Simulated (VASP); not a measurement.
Here is a VASP 6.6.1 calculation.

File INCAR:

```
SYSTEM = BiTe
ALGO = Normal
EDIFF = 1E-6
ENCUT = 520
ISIF = 2
ISMEAR = 1
LASPH = .TRUE.
LCHARG = .FALSE.
LREAL = .FALSE.
LWAVE = .FALSE.
NBANDS = 18
NELM = 100
PREC = Accurate
SIGMA = 0.02
```

Contents of KPOINTS:

```
k-points
0
G
  14 14 14
  0 0 0
```

The input POSCAR:

```
BiTe
1.0
    0.0000000000      3.2026500000      3.2026500000
    3.2350000000     -0.0323500000      3.2350000000
    3.2350000000      3.2350000000     -0.0323500000
Bi Te
1 1
Direct
    0.0000000000      0.0000000000      0.0000000000
    0.5000000000      0.5000000000      0.5000000000
```

Potentials or basis: VASP PAW LDA potentials, release 64 (Bi_d, Te).

Run with:

```sh
$ cat potpaw_LDA.64/Bi_d/POTCAR potpaw_LDA.64/Te/POTCAR > POTCAR
$ mpirun -np 1 vasp_std > vasp.out
```

(1) Estimate the pressure.

(2) What does it give for the band gap on the k mesh?

## Answers

(1) -2.8 GPa.

(2) zero (an odd number of electrons rules out a gap without spin polarisation).

Caveat: the cell differs from its parent crystal (strain -0.0200 x Voigt [0, 0, 0, 1, 0, 0]); spin-orbit coupling is left out, which moves the levels of the heavy elements; an odd number of electrons without spin polarisation forces a metal; a magnetic or distorted state may lie lower.

Run time: the LDA single point behind this (2 atoms in its input) took 4 min on one MPI rank of AMD EPYC 9R45 (Zen 5). The host was shared, so the time is rough.
